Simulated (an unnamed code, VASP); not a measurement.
**C13O in VASP and in the unnamed code**

```xyz
14
Lattice="4.9327 0.0000 0.0000 0.0000 8.5223 0.0000 0.0000 0.0000 22.9416" Properties=species:S:1:pos:R:3 pbc="T T T"
C     0.0000    0.0000    4.0000
C     2.4663    0.0000    4.0000
C     1.2332    0.0000    4.7120
C     3.6995    0.0000    4.7120
C     1.2332    0.0000    6.1359
C     3.6995    0.0000    6.1359
C     0.0000    0.0000    6.8300
C     2.4663    0.0000    6.8300
C     0.0000    0.0000    8.3191
C     2.4663    0.0000    8.3191
C     1.2332    0.0000    8.9416
C     3.6995    0.0000    8.9416
C     0.6166    7.0518   10.7016
O     0.6166    9.9928   10.7016
```

Alike in both runs: task single point; functional PBE; k mesh 6 × 3 × 1; occupations gaussian, width 0.1 eV; no spin polarisation.

|  | VASP | unnamed code |
| --- | --- | --- |
| version | VASP 6.6.1 | unnamed code |
| potentials or method | VASP PAW PBE potentials, release 64 (C, O) | scalar-relativistic, plane waves, PAW |
| plane-wave cutoff (eV) | 520 | 420 |
| valence electrons in the cell | 58 | 58 |

```csv
,VASP,unnamed code,unnamed code less VASP
gap on the k mesh at the Fermi level (eV),none,none,-
rms of the force components (eV/Å),1.343,1.345,+0.0020
```

Atom by atom the forces differ by 0.014 eV/Å (rms over components). A gap of «none» marks a metal or a gap that the smearing closes. With one functional, cell and mesh, what is left measures potentials, basis and numerics.

Time and hardware:

|  | VASP | unnamed code |
| --- | --- | --- |
| wall time | not given | 19 s |
| run on | 1 core | 1 thread |
| processor | Intel Xeon 8259CL | AMD EPYC 9R45 (Zen 5) |
| launch command | `mpirun -np 1 vasp_std > vasp.out` | `dft run input.yaml --threads 1 --pin off --max-ram 3072MiB --backend cpu --events-out ev --progress --plain --runs-dir out` |

Each time is that of a single run on a host shared with other jobs, which can slow it. A run may also have computed things that aren't shown. The unnamed code was a development build. These times show the scale of the cost.
